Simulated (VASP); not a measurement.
Wanted: the native input for a VASP 6.6.1 run.

```yaml
Task: single point
Functional: PBE
Potentials_or_basis: VASP PAW PBE potentials, release 64 (P)
Cutoff: 520 eV
k_mesh: 3 × 3 × 3
Occupations: gaussian, width 0.1 eV
Spin: no spin polarisation
Dipole_correction: no
Further_INCAR_settings: ALGO = Normal; EDIFF = 1e-07; NBANDS = 32
```

The structure of P lies in POSCAR:

```
P
1.0
    3.9710738724      2.2927005710      3.0202319927
   -3.9710738724      2.2927005710      3.0202319927
    0.0000000000     -4.5854011367      3.0202319968
P
9
Direct
    0.7304444720      0.8067234457      0.3839957093
    0.3839957093      0.7304444720      0.8067234457
    0.8067234457      0.3839957093      0.7304444720
    0.6160042907      0.1932765543      0.2695555280
    0.1932765543      0.2695555280      0.6160042907
    0.2695555280      0.6160042907      0.1932765543
    0.1291334995      0.8708665005      0.5000000000
    0.5000000000      0.1291334995      0.8708665005
    0.8708665005      0.5000000000      0.1291334995
```

The cell was generated, and may not be a known phase.

These files were run (other wordings do the same):

INCAR

```
ALGO     = Normal         # electronic algorithm
EDIFF    = 1E-7           # SCF threshold, eV
ENCUT    = 520            # plane-wave cutoff, eV
GGA      = PE             # functional
ISIF     = 2              # what is computed and relaxed
ISMEAR   = 0              # smearing method
LASPH    = T              # aspherical terms in the spheres
LCHARG   = T              # write CHGCAR
LELF     = T              # ELF
LREAL    = F              # projectors in reciprocal space
LVHAR    = T            
LWAVE    = F              # write WAVECAR
NBANDS   = 32             # bands
NELM     = 60             # most SCF steps
PREC     = Accurate       # precision mode
SIGMA    = 0.1            # smearing width, eV
```

KPOINTS

```
k-points
0
Gamma
  3 3 3
```

Potentials or basis: VASP PAW PBE potentials, release 64 (P).

Launch:

```console
$ cat potpaw_PBE.64/P/POTCAR > POTCAR
$ mpirun -np 1 vasp_std > vasp.out
```

Results of the run:

```yaml
Pressure: -0.2 GPa
Largest_force: 0.048 eV/Å
Band_gap_on_the_k_mesh: zero (an odd number of electrons rules out a gap without spin polarisation)
```

Caveat: the k points lie up to 0.38 Å⁻¹ apart, too coarse for converged energies and pressures of a metal; an odd number of electrons without spin polarisation forces a metal; a magnetic or distorted state may lie lower.

It took 20 s on 1 thread of AMD EPYC 9R45 96-Core Processor (Zen 5) (shared host), peak memory 0.21 GiB.
